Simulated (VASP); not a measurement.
# TiNi (Pm-3m) in VASP: vibrations by perturbation theory with PBEsol

Aim: the vibrations by perturbation theory of TiNi with PBEsol.

All numbers are computed with VASP 6.6.1; they aren't measurements. Logs are shortened: lines on timing, memory, paths and dates and some standing lists are left out, and cuts for length are marked.

## 1. The cell of the first run

Symmetry: Pm-3m, No. 221, cubic system. Conventional cell: a = 2.969 Å, b = 2.969 Å, c = 2.969 Å, α = 90.00°, β = 90.00°, γ = 90.00°. Ti (site symmetry m-3m) has 8 Ni at 2.57 Å and 6 Ti at 2.97 Å within 3.4 Å. Ni (site symmetry m-3m) has 8 Ti at 2.57 Å and 6 Ni at 2.97 Å within 3.4 Å.

## 2. Vibrations by perturbation theory, PBEsol, collinear spin

INCAR

```
SYSTEM = TiNi
  PREC = Accurate
  ENCUT = 520
  EDIFF = 1E-8
  ISMEAR = 0
  SIGMA = 0.15
  LREAL = .False.
  LASPH = .True.
  NELM = 150
  ALGO = Normal
  ISIF = 2
  LWAVE = .False.
  LCHARG = .False.
  ISPIN = 2
  MAGMOM = 0 0.05
  LORBIT = 11
  LMAXMIX = 4
  GGA = PS
  IBRION = 8
  NSW = 1
```

KPOINTS

```
Automatic mesh
0
Gamma
  12 12 12
  0 0 0
```

POSCAR

```
TiNi
1.0
    2.9693699283      0.0000000000      0.0000000000
    0.0000000000      2.9693699283      0.0000000000
    0.0000000000      0.0000000000      2.9693699283
Ti Ni
1 1
Direct
    0.5000000000      0.5000000000      0.5000000000
    0.0000000000      0.0000000000      0.0000000000
```

Potentials or basis: VASP PAW PBE potentials, release 64 (Ti_sv, Ni).

Started as:

```sh
$ cat potpaw_PBE.64/Ti_sv/POTCAR potpaw_PBE.64/Ni/POTCAR > POTCAR
$ mpirun -np 1 vasp_std > vasp.out
```

OUTCAR:

```text
SYSTEM = TiNi
   PREC = Accurate
   ENCUT = 520
   EDIFF = 1E-8
   ISMEAR = 0
   LREAL = .False.
   LASPH = .True.
   NELM = 150
   ISIF = 2
   ISPIN = 2
   LORBIT = 11
   GGA = PS
   IBRION = 8
   NSW = 1

 ion  position               nearest neighbor table
   1  0.500  0.500  0.500-   2 2.57   2 2.57   2 2.57   2 2.57   2 2.57   2 2.57   2 2.57   2 2.57

   2  0.000  0.000  0.000-   1 2.57   1 2.57   1 2.57   1 2.57   1 2.57   1 2.57   1 2.57   1 2.57

  LATTYP: Found a simple cubic cell.
 ALAT       =     2.9693699283

  Lattice vectors:

 A1 = (   2.9693699283,   0.0000000000,   0.0000000000)
 A2 = (   0.0000000000,   2.9693699283,   0.0000000000)
 A3 = (   0.0000000000,   0.0000000000,   2.9693699283)

Analysis of symmetry for initial positions (statically):
=====================================================================
 Subroutine PRICEL returns:
 Original cell was already a primitive cell.

 Routine SETGRP: Setting up the symmetry group for a
 simple cubic supercell.

 Subroutine GETGRP returns: Found 48 space group operations
 (whereof 48 operations were pure point group operations)
 out of a pool of 48 trial point group operations.

The static configuration has the point symmetry O_h .

Analysis of symmetry for dynamics (positions and initial velocities):
=====================================================================
 Subroutine PRICEL returns:
 Original cell was already a primitive cell.

 Routine SETGRP: Setting up the symmetry group for a
 simple cubic supercell.

 Subroutine GETGRP returns: Found 48 space group operations
 (whereof 48 operations were pure point group operations)
 out of a pool of 48 trial point group operations.

The dynamic configuration has the point symmetry O_h .

Analysis of structural, dynamic, and magnetic symmetry:
=====================================================================
 Subroutine PRICEL returns:
 Original cell was already a primitive cell.

 Routine SETGRP: Setting up the symmetry group for a
[... 1059 lines left out ...]
      1.48468      1.48468      1.48468         0.000000      0.000000      0.000000
      0.00000      0.00000      0.00000         0.000000      0.000000      0.000000
 -----------------------------------------------------------------------------------
    total drift:                                0.000000      0.000000     -0.000000

  FREE ENERGIE OF THE ION-ELECTRON SYSTEM (eV)
  ---------------------------------------------------
  free  energy   TOTEN  =       -15.2177632993 eV

  energy  without entropy=      -15.1833568404  energy(sigma->0) =      -15.20056007

[... ionic steps 2 to 3 ...]

--------------------------------------- Ionic step        4  -------------------------------------------

------------------------ aborting loop because EDIFF is reached ----------------------------------------

[... ionic steps 5 to 6 ...]

--------------------------------------- Ionic step        7  -------------------------------------------

 Free energy of the ion-electron system (eV)
  ---------------------------------------------------
  ---------------------------------------------------
  free energy    TOTEN  =        -0.18405614 eV

  energy without entropy =       -0.18405616

------------------------ aborting loop because EDIFF is reached ----------------------------------------

 INTERNAL STRAIN TENSOR  FOR ION    2  DIRECTION 1   (eV/Angst):
 -----------------------------------------------------------------------------
     0.10323  0.00000  0.00000
     0.00000 -0.00791 -0.00000
     0.00000 -0.00000 -0.00791

 INTERNAL STRAIN TENSOR FOR ION    2 for displacements in x,y,z  (eV/Angst):
          X           Y           Z          XY          YZ          ZX
  --------------------------------------------------------------------------------
  x     0.00000     0.00000     0.00000     0.00000     0.00000     0.00000
  y     0.00000     0.00000     0.00000     0.00000     0.00000     0.00000
  z     0.00000     0.00000     0.00000     0.00000     0.00000     0.00000

 SECOND DERIVATIVES (NOT SYMMETRIZED)
 ------------------------------------
               1X          1Y          1Z          2X          2Y          2Z
  1X    -4.402067    0.000000    0.000000    4.402067   -0.000000   -0.000000
  1Y     0.000000   -4.402067   -0.000000   -0.000000    4.402067    0.000000
  1Z    -0.000000   -0.000000   -4.402067    0.000000    0.000000    4.402067
  2X     4.404697    0.000000    0.000000   -4.404697   -0.000000   -0.000000
  2Y     0.000000    4.404697    0.000000   -0.000000   -4.404697   -0.000000
  2Z     0.000000    0.000000    4.404697   -0.000000   -0.000000   -4.404697

 Eigenvectors and eigenvalues of the dynamical matrix
 ----------------------------------------------------

   1 f  =    6.388453 THz    40.139832 2PiTHz  213.095842 cm-1    26.420505 meV
             X         Y         Z           dx          dy          dz
      1.484685  1.484685  1.484685     0.000000    0.742004   -0.000000
      0.000000  0.000000  0.000000     0.000000   -0.670395    0.000000
[... 21 lines left out ...]
   6 f/i=    0.000949 THz     0.005963 2PiTHz    0.031654 cm-1     0.003925 meV
             X         Y         Z           dx          dy          dz
      1.484685  1.484685  1.484685    -0.670395    0.000000   -0.000000
      0.000000  0.000000  0.000000    -0.742004    0.000000    0.000000

--------------------------------------------------------------------------------------------------------

 ELASTIC MODULI CONTR FROM IONIC RELAXATION (kBar)
 Direction    XX          YY          ZZ          XY          YZ          ZX
 --------------------------------------------------------------------------------
 XX           0.0000      0.0000      0.0000      0.0000      0.0000      0.0000
 YY           0.0000      0.0000      0.0000      0.0000      0.0000      0.0000
 ZZ           0.0000      0.0000      0.0000      0.0000      0.0000      0.0000
 XY           0.0000      0.0000      0.0000      0.0000      0.0000      0.0000
 YZ           0.0000      0.0000      0.0000      0.0000      0.0000      0.0000
 ZX           0.0000      0.0000      0.0000      0.0000      0.0000      0.0000
 --------------------------------------------------------------------------------

 total charge

# of ion       s       p       d       tot
------------------------------------------
    1        2.246   6.173   1.873  10.292
    2        0.593   0.494   8.328   9.415
--------------------------------------------------
tot          2.839   6.667  10.201  19.706

 magnetization (x)

# of ion       s       p       d       tot
------------------------------------------
    1       -0.000  -0.000  -0.000  -0.000
    2       -0.000  -0.000  -0.000  -0.000
--------------------------------------------------
tot         -0.000  -0.000  -0.000  -0.000
```

stdout:

```text
POSCAR found type information on POSCAR TiNi
 POSCAR found :  2 types and       2 ions
 scaLAPACK will be used
 -----------------------------------------------------------------------------
|                                                                             |
|                                                                             |
|     You enforced a specific xc type in the INCAR file but a different       |
|     I HOPE YOU KNOW WHAT YOU ARE DOING!                                     |
|                                                                             |
 -----------------------------------------------------------------------------

 LDA part: xc-table for (Slater+PW92), standard interpolation
 POSCAR, INCAR and KPOINTS ok, starting setup
 FFT: planning ... GRIDC
 FFT: planning ... GRID_SOFT
 FFT: planning ... GRID
 WAVECAR not read
 entering main loop
 Linear response reoptimize wavefunctions to high precision
 Linear response DOF=           2
 Linear response progress:
 first order change of Fermi-energy   0.10270E-02
 force on displaced ion       1 direction 1 :  -4.402   0.000  -0.000
 Linear response progress:
 first order change of Fermi-energy  -0.11071E-02
 force on displaced ion       2 direction 1 :  -4.405   0.000  -0.000
 Linear response finished
```

It took 16 min on 1 thread of AMD EPYC 7R43 (Zen 3), shared host; peak memory 0.38 GiB.

Results:

```
Net moment                                            : 0.00 μB per cell
Valence electrons inside the program's atomic spheres : Ti 10.29; Ni 9.41
Highest phonon frequency at Γ                         : 213 cm⁻¹
```

Phonon frequencies in cm⁻¹ (negative: imaginary):
| q point | frequencies |
| --- | --- |
| (0.000, 0.000, 0.000) | 0 0 0 213 213 213 |
